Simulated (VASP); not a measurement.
# ScBSb3 (P6/mmm) in VASP: relaxation of cell and atoms with PBE

Aim: the relaxation of cell and atoms of ScBSb3 with PBE.

All numbers are computed with VASP 6.6.1; they aren't measurements. Logs are shortened: lines on timing, memory, paths and dates and some standing lists are left out, and cuts for length are marked.

### Step 1. The cell of the first run

Symmetry: P6/mmm, No. 191, hexagonal system. The conventional cell has a = 5.631 Å, b = 5.631 Å, c = 4.564 Å, α = 90.00°, β = 90.00°, γ = 120.00°. Sc (site symmetry 6/mmm) has 2 B at 2.28 Å and 6 Sb at 2.82 Å within 3.0 Å. Within 3.0 Å of B (site symmetry 6/mmm) lie 2 Sc at 2.28 Å. Sb (site symmetry mmm) has 2 Sc at 2.82 Å and 4 Sb at 2.82 Å and 4 B at 3.62 Å within 3.7 Å.

The cell was generated, and may not be a known phase.

### Step 2. Relaxation of cell and atoms, PBE

File INCAR:

```
  PREC = Accurate
  ENCUT = 500
  EDIFF = 1E-7
  ISMEAR = 0
  SIGMA = 0.2
  LREAL = F
  LASPH = T
  NELM = 120
  ALGO = Normal
  ISIF = 3
  LWAVE = F
  LCHARG = F
  GGA = PE
  IBRION = 2
  NSW = 36
  EDIFFG = -0.08
  GGA_COMPAT = F
  NELMIN = 4
```

File KPOINTS:

```
Automatic mesh
0
Gamma
  3 3 4
```

File POSCAR:

```
ScBSb3
1.0
    5.6305012600      0.0000000000      0.0000000000
   -2.8152506300      4.8761571300      0.0000000000
    0.0000000000      0.0000000000      4.5635753600
Sc B Sb
1 1 3
Direct
    0.0000000000      0.0000000000      0.5000000000
    0.0000000000      0.0000000000      0.0000000000
    0.5000000000      0.0000000000      0.5000000000
    0.0000000000      0.5000000000      0.5000000000
    0.5000000000      0.5000000000      0.5000000000
```

Potentials or basis: VASP PAW PBE potentials, release 64 (Sc_sv, B, Sb).

On the command line:

```
$ cat potpaw_PBE.64/Sc_sv/POTCAR potpaw_PBE.64/B/POTCAR potpaw_PBE.64/Sb/POTCAR > POTCAR
$ mpirun -np 1 vasp_std > vasp.out
```

OUTCAR:

```text
PREC = Accurate
   ENCUT = 500
   EDIFF = 1E-7
   ISMEAR = 0
   LREAL = F
   LASPH = T
   NELM = 120
   ISIF = 3
   GGA = PE
   IBRION = 2
   NSW = 36
   EDIFFG = -0.08
   NELMIN = 4

 ion  position               nearest neighbor table
   1  0.000  0.000  0.500-   2 2.28   2 2.28   3 2.82   3 2.82   4 2.82   4 2.82   5 2.82   5 2.82

   2  0.000  0.000  0.000-   1 2.28   1 2.28
   3  0.500  0.000  0.500-   1 2.82   1 2.82   5 2.82   5 2.82   4 2.82   4 2.82
   4  0.000  0.500  0.500-   5 2.82   5 2.82   1 2.82   1 2.82   3 2.82   3 2.82
   5  0.500  0.500  0.500-   4 2.82   4 2.82   1 2.82   3 2.82   3 2.82   1 2.82

  LATTYP: Found a hexagonal cell.
 ALAT       =     5.6305012600
 C/A-ratio  =     0.8105096064

  Lattice vectors:

 A1 = (   5.6305012600,   0.0000000000,   0.0000000000)
 A2 = (  -2.8152506300,   4.8761571300,   0.0000000000)
 A3 = (   0.0000000000,   0.0000000000,   4.5635753600)

Analysis of symmetry for initial positions (statically):
=====================================================================
 Subroutine PRICEL returns:
 Original cell was already a primitive cell.

 Routine SETGRP: Setting up the symmetry group for a
 hexagonal supercell.

 Subroutine GETGRP returns: Found 24 space group operations
 (whereof 24 operations were pure point group operations)
 out of a pool of 24 trial point group operations.

The static configuration has the point symmetry D_6h.

Analysis of symmetry for dynamics (positions and initial velocities):
=====================================================================
 Subroutine PRICEL returns:
 Original cell was already a primitive cell.

 Routine SETGRP: Setting up the symmetry group for a
 hexagonal supercell.

 Subroutine GETGRP returns: Found 24 space group operations
 (whereof 24 operations were pure point group operations)
 out of a pool of 24 trial point group operations.

The dynamic configuration has the point symmetry D_6h.

 Subroutine INISYM returns: Found 24 space group operations
 (whereof 24 operations are pure point group operations),
 and found     1 'primitive' translations

----------------------------------------------------------------------------------------

                                     Primitive cell

  volume of cell :     125.2939

  direct lattice vectors                    reciprocal lattice vectors
     5.630501260  0.000000000  0.000000000     0.177604081  0.102539764  0.000000000
    -2.815250630  4.876157130  0.000000000     0.000000000  0.205079527  0.000000000
     0.000000000  0.000000000  4.563575360     0.000000000  0.000000000  0.219126435

  length of vectors
     5.630501260  5.630501262  4.563575360     0.205079528  0.205079527  0.219126435

  position of ions in fractional coordinates (direct lattice)
     0.000000000  0.000000000  0.500000000
     0.000000000  0.000000000  0.000000000
[... 56 lines left out ...]
   NGXF,Y,Z  is equivalent  to a cutoff of  24.80, 24.80, 26.23 a.u.
 SYSTEM =  unknown system
   PREC   = accura    normal or accurate (medium, high low for compatibility)
   ISTART =      0    job   : 0-new  1-cont  2-samecut
   ICHARG =      2    charge: 1-file 2-atom 10-const
   ISPIN  =      1    spin polarized calculation?
   LNONCOLLINEAR =      F non collinear calculations
   LSORBIT =      F    spin-orbit coupling
   LASPH  =      T    aspherical Exc in radial PAW
   ENCUT  =  500.0 eV  36.75 Ry    6.06 a.u.  10.27 10.27  8.32*2*pi/ulx,y,z
   NELM   =    120;   NELMIN=  4; NELMDL= -5     # of ELM steps
   EDIFF  = 0.1E-06   stopping-criterion for ELM
   LREAL  =      F    real-space projection
   EDIFFG = -.8E-01   stopping-criterion for IOM
   NSW    =     36    number of steps for IOM
   IBRION =      2    ionic relax: 0-MD 1-quasi-New 2-CG
   NFREE  =      1    steps in history (QN), initial steepest desc. (CG)
   ISIF   =      3    stress and relaxation
   ISYM   =      2    0-nonsym 1-usesym 2-fastsym
   POTIM  = 0.5000    time-step for ionic-motion
   TEBEG  =    0.0;   TEEND  =   0.0 temperature during run
   PSTRESS=    0.0 pullay stress
   NELECT =      29.0000    total number of electrons
   NUPDOWN=      -1.0000    fix difference up-down
   EMIN   =  10.00;   EMAX   =-10.00  energy-range for DOS
   EFERMI =   0.00;   METHOD = LEGACY
   ISMEAR =     0;   SIGMA  =   0.20  broadening in eV -4-tet -1-fermi 0-gaus
   EFERMI_NEDOS =   21; number of points for ismear=-14 and -15
   IALGO  =     38    algorithm
   IMIX   =      4    mixing-type and parameters
     AMIX     =   0.40;   BMIX     =  1.00
     AMIX_MAG =   1.60;   BMIX_MAG =  1.00
  volume/ion in A,a.u.               =      25.06       169.11
  Fermi-wavevector in a.u.,A,eV,Ry     =   1.005150  1.899458 13.746324  1.010326
  Thomas-Fermi vector in A             =   2.137811
   LORBIT       =      0    0 simple, 1 ext, 2 COOP (PROOUT), +10 PAW based schemes
   GGA     = PE    functional components
   LHFCALC =     F    Hartree Fock is set to
   AEXX    =    0.0000 exact exchange contribution
   IVDW    =     0    specifies the selected vdW correction
   LEPSILON=     F    determine dielectric tensor
   LRPA    =     F    only Hartree local field effects (RPA)
 conjugate gradient relaxation of ions
 non-spin polarized calculation
 Gauss-broadening in eV      SIGMA  =   0.20
  energy-cutoff  :      500.00
  volume of cell :      125.29
 maximum number of plane-waves:      3204
 NGX is ok and might be reduce to    42

--------------------------------------- Ionic step        1  -------------------------------------------

 number of electron      28.9999997 magnetization

 Free energy of the ion-electron system (eV)
  ---------------------------------------------------
  ext. energy  EPLUGINS =         0.00000000
  ---------------------------------------------------
  free energy    TOTEN  =       -20.71952996 eV

  energy without entropy =      -20.63313444  energy(sigma->0) =      -20.67633220

 E-fermi :   6.2728     XC(G=0):  -9.4433

 val. band max:        6.2696844250   @ k =   0.0000   0.0000   0.2500
 cond. band min:       6.3581835000   @ k =   0.3333  -0.0000   0.0000
 fundamental gap:      0.0884990749
 Fermi energy:         6.2727973769

 k-point     1 :       0.0000    0.0000    0.0000
  band No.  band energies     occupation
      1     -42.7022      2.00000
      2     -21.6349      2.00000
      3     -21.6349      2.00000
      4     -21.1732      2.00000
      5      -7.2210      2.00000
      6      -1.8356      2.00000
[... 372 lines left out ...]
--------------------------------------- Ionic step        6  -------------------------------------------

 number of electron      29.0000005 magnetization

 Free energy of the ion-electron system (eV)
  ---------------------------------------------------
  ext. energy  EPLUGINS =         0.00000000
  ---------------------------------------------------
  free energy    TOTEN  =       -21.76670739 eV

  energy without entropy =      -21.64662455  energy(sigma->0) =      -21.70666597

 E-fermi :   4.3945     XC(G=0):  -8.7421

 val. band max:        4.3621072763   @ k =   0.0000   0.0000   0.2500
 cond. band min:       4.4766038484   @ k =   0.3333  -0.0000   0.2500
 fundamental gap:      0.1144965721
 Fermi energy:         4.3944886669

 k-point     1 :       0.0000    0.0000    0.0000
  band No.  band energies     occupation
      1     -44.9261      2.00000
      2     -23.7241      2.00000
      3     -23.7241      2.00000
      4     -23.3790      2.00000
      5      -7.5377      2.00000
      6      -3.5146      2.00000
[... 210 lines left out ...]
  FREE ENERGIE OF THE ION-ELECTRON SYSTEM (eV)
  ---------------------------------------------------
  free  energy   TOTEN  =       -21.7667073938 eV

  energy  without entropy=      -21.6466245492  energy(sigma->0) =      -21.70666597

 reached required accuracy - stopping structural energy minimisation
```

OSZICAR:

```text
N       E                     dE             d eps       ncg     rms          rms(c)
DAV:   1     0.285664469791E+03    0.28566E+03   -0.11537E+04   324   0.132E+03
DAV:   2     0.110193780497E-01   -0.28565E+03   -0.28330E+03   372   0.405E+02
DAV:   3    -0.215504820033E+02   -0.21562E+02   -0.20936E+02   544   0.104E+02
[... 116 lines left out ...]
DAV:  12    -0.217667065592E+02   -0.82569E-06   -0.80199E-06   204   0.182E-03    0.347E-04
DAV:  13    -0.217667070047E+02   -0.44555E-06   -0.42835E-06   188   0.184E-03    0.885E-05
DAV:  14    -0.217667072240E+02   -0.21927E-06   -0.21991E-06   204   0.569E-04    0.112E-04
DAV:  15    -0.217667073368E+02   -0.11285E-06   -0.11210E-06   188   0.836E-04    0.837E-05
DAV:  16    -0.217667073938E+02   -0.56961E-07   -0.56572E-07   180   0.267E-04
   6 F= -.21766707E+02 E0= -.21706666E+02  d E =-.121788E-01
```

Wall time 5 min (1 thread of Intel Xeon (Emerald Rapids), shared host); peak memory 0.27 GiB.

What came out:

| Property | Result |
| --- | --- |
| Free energy | -21.7667 eV |
| Relaxed volume | 30.01 Å³/atom |
| Relaxed cell | a = 6.066 Å, b = 6.066 Å, c = 4.708 Å, α = 90.00°, β = 90.00°, γ = 120.00° |
| Space group after relaxing (to 0.1 Å) | P6/mmm (No. 191) |
| Energy gained by relaxing | 209.4 meV/atom |
| Ionic steps | 6 |
| Pressure after relaxing | 0.1 GPa |
| Band gap on the k mesh | zero (an odd number of electrons rules out a gap without spin polarisation) |

Stress tensor (GPa, compression positive):
```
 0.14  0.00  0.00
 0.00  0.14  0.00
 0.00  0.00 -0.01
```

The path:
| step | energy change (eV) | largest force (eV/Å) | pressure (GPa) | volume (Å³) |
| --- | --- | --- | --- | --- |
| 1 | 0.0000 | 0.0000 | 13.42 | 125.29 |
| 2 | -0.6429 | 0.0000 | -4.14 | 166.70 |
| 3 | -1.0350 | 0.0000 | 0.31 | 147.93 |
| 4 | -1.0350 | 0.0000 | 0.47 | 147.46 |
| 5 | -1.0455 | 0.0000 | 0.23 | 149.05 |
| 6 | -1.0472 | 0.0000 | 0.09 | 150.04 |

Final structure:
```cif
data_structure
_symmetry_space_group_name_H-M 'P 1'
_symmetry_Int_Tables_number 1
_cell_length_a 6.0659
_cell_length_b 6.0659
_cell_length_c 4.7085
_cell_angle_alpha 90.000
_cell_angle_beta 90.000
_cell_angle_gamma 120.000
_cell_volume 150.04
loop_
_atom_site_label
_atom_site_type_symbol
_atom_site_fract_x
_atom_site_fract_y
_atom_site_fract_z
_atom_site_occupancy
Sc1 Sc 0.00000 0.00000 0.50000 1
B1 B 0.00000 0.00000 0.00000 1
Sb1 Sb 0.50000 0.00000 0.50000 1
Sb2 Sb 0.00000 0.50000 0.50000 1
Sb3 Sb 0.50000 0.50000 0.50000 1
```

Levels at points of the mesh, in eV from the Fermi level:
| k point | band 10 | band 11 | band 12 | band 13 | band 14 | band 15 | band 16 | band 17 | band 18 |
| --- | --- | --- | --- | --- | --- | --- | --- | --- | --- |
| (0.00, 0.00, 0.00) | -3.99 | -3.99 | -2.44 | 1.08 | 1.08 | 1.32 | 1.53 | 1.56 | 1.56 |
| (0.00, 0.00, 0.50) | -3.69 | -3.69 | -2.46 | -1.55 | -0.71 | -0.71 | -0.14 | -0.14 | 1.72 |

Caveat: the k points lie up to 0.40 Å⁻¹ apart in the final cell, too coarse for converged energies and pressures of a metal; the volume moved by over 15 % at a fixed basis, so the end points are rough; spin-orbit coupling is left out, which moves the levels of the heavy elements; an odd number of electrons without spin polarisation forces a metal; a magnetic or distorted state may lie lower.

The gap in the log of VASP goes by the Fermi energy; the results here count the filled bands.